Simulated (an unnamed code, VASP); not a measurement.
**Two plane-wave programs on Se**

File POSCAR:

```
Se
1.0
    6.2625966166      0.0000000000      0.0000000000
   -3.1312983083      5.4235677637      0.0000000000
    0.0000000000      0.0000000000      2.2826235495
Se
3
Direct
    1.0000000000      0.0000000000      0.0000000000
    0.3333333333      0.6666666667      0.5000000000
    0.6666666667      0.3333333333      0.5000000000
```

File INCAR.step1:

```
SYSTEM = Se
PREC = Accurate
ENCUT = 520
ISMEAR = -1
SIGMA = 0.1
LREAL = .FALSE.
LASPH = .TRUE.
NELM = 100
NBANDS = 16
GGA = PE
ALGO = Normal
EDIFF = 1E-4
LWAVE = .TRUE.
LCHARG = .FALSE.
```

Contents of INCAR.step2:

```
SYSTEM = Se
PREC = Accurate
ENCUT = 520
EDIFF = 1E-6
ISMEAR = -1
SIGMA = 0.1
LREAL = .FALSE.
LASPH = .TRUE.
NELM = 100
ALGO = Normal
ISIF = 2
LWAVE = .FALSE.
LCHARG = .FALSE.
METAGGA = R2SCAN
LMIXTAU = .TRUE.
NBANDS = 16
ISTART = 1
```

The input KPOINTS:

```
regular mesh
0
G
  7 7 15
  0 0 0
```

Input for the unnamed code:

```yaml
crystal:
  lattice:
    - [6.2625966166, 0.0, 0.0]
    - [-3.1312983083, 5.4235677637, 0.0]
    - [0.0, 0.0, 2.2826235495]
  atoms:
    - { symbol: Se, position: [1.0, 0.0, 0.0] }
    - { symbol: Se, position: [0.3333333333, 0.6666666667, 0.5] }
    - { symbol: Se, position: [0.6666666667, 0.3333333333, 0.5] }
hamiltonian:
  xc: r2scan
  pseudopotentials:
    kind: paw
    paw:
      Se: "pseudopotentials/Se.paw"
basis:
  ecutwfc: 500
  fft_grid_basis: typed
kpoints:
  mp_grid: { grid: [7, 7, 15], shift: [0, 0, 0] }
magnetization:
  spin_polarized: false
scf:
  occupations: { method: fermi_dirac, width: 0.1 }
  lower_state_search: "off"
output:
  stress: true
  write_density: true
  write_potential: true
  elf: true
  volumetric_format: npy
```

Alike in both runs: task single point; functional r2SCAN; k mesh 7 × 7 × 15; occupations fermi-dirac, width 0.1 eV; no spin polarisation.

|  | VASP | unnamed code |
| --- | --- | --- |
| version | VASP 6.6.1 | unnamed code |
| potentials or method | VASP PAW PBE potentials, release 64 (Se) | plane waves (500 eV) with PAW, scalar-relativistic |
| plane-wave cutoff (eV) | 520 | 500 |
| valence electrons in the cell | 18 | 48 |

The unnamed code gave:

| Item | Value |
| --- | --- |
| pressure (GPa) | 7.2 |
| traceless stress, the component that is largest in VASP (GPa) | 11.20 |

Problem. Which values does VASP return?

Solution. Pressure (GPa): 7.2; traceless stress, the component that is largest in VASP (GPa): 11.16.

VASP's potentials were made for PBE, not for r2SCAN. VASP's potentials hold 18 valence electrons a cell and the unnamed code's 48, so a difference there can come from the potentials and not from the codes.

Run times:

|  | unnamed code | VASP |
| --- | --- | --- |
| wall time | 28 s | not given |
| run on | 1 thread | 1 core |
| processor | Intel Xeon Platinum 8259CL (Skylake/Cascade Lake) | Intel Xeon Platinum 8488C (Sapphire Rapids) |
| launch command | `dft run input.yaml --threads 1 --pin off --max-ram 3584MiB --backend cpu --events-out ev --progress --plain --runs-dir out` | `mpirun -np 1 vasp_std > vasp.out` |

Each run was timed once on a host shared with other jobs, which can slow it. A time includes anything else that the run computed. The unnamed code was a development build. These times show the scale of the cost.
